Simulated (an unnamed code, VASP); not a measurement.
## SbC2: VASP beside the unnamed code

```
Sb C
1.0
     5.34240    0.00000    0.00000
     0.00000    5.34240    0.00000
     0.00000    0.00000    3.21323
Sb C
2 4
Cartesian
  0.0000 0.0000 0.0000
  2.6712 2.6712 0.0000
  0.4566 2.2146 0.0000
  2.2146 4.8858 0.0000
  4.8858 3.1278 0.0000
  3.1278 0.4566 0.0000
```

Alike in both runs: functional PBE; k mesh 4 × 4 × 8; occupations gaussian, width 0.1 eV; no spin polarisation.

The unnamed code relaxed the structure, and its values are those at the end. VASP's run is a single point on that final structure, the one shown.

```csv
,VASP,unnamed code
version,VASP 6.6.1,unnamed code
potentials or method,"VASP PAW PBE potentials, release 64 (Sb, C)","scalar-relativistic, plane waves, PAW"
plane-wave cutoff (eV),520,420
valence electrons in the cell,26,46
```

The unnamed code gave:

| Quantity | Value |
| --- | --- |
| gap on the k mesh at the Fermi level (eV) | none |
| pressure (GPa) | 0.1 |
| rms of the force components (eV/Å) | 0.001 |

Task: Estimate VASP's values.

Result: gap on the k mesh at the Fermi level (eV): none; pressure (GPa): 0.3; rms of the force components (eV/Å): 0.023.

A gap of «none» marks a metal or a gap that the smearing closes. VASP's potentials hold 26 valence electrons a cell and the unnamed code's 46, so a difference there can come from the potentials and not from the codes.

Spin-orbit coupling is off throughout.

Time and hardware:

- unnamed code: 60 s of wall time on 1 thread of an Intel Xeon 6975P-C (Granite Rapids), started by `dft run input.yaml --threads 1 --pin off --max-ram 2560MiB --backend cpu --events-out ev --progress --plain --runs-dir out`.

Each time is that of a single run on a host shared with other jobs, which can slow it. The unnamed code's time covers its whole relaxation, of 23 steps. The unnamed code was a development build. These times show the scale of the cost.
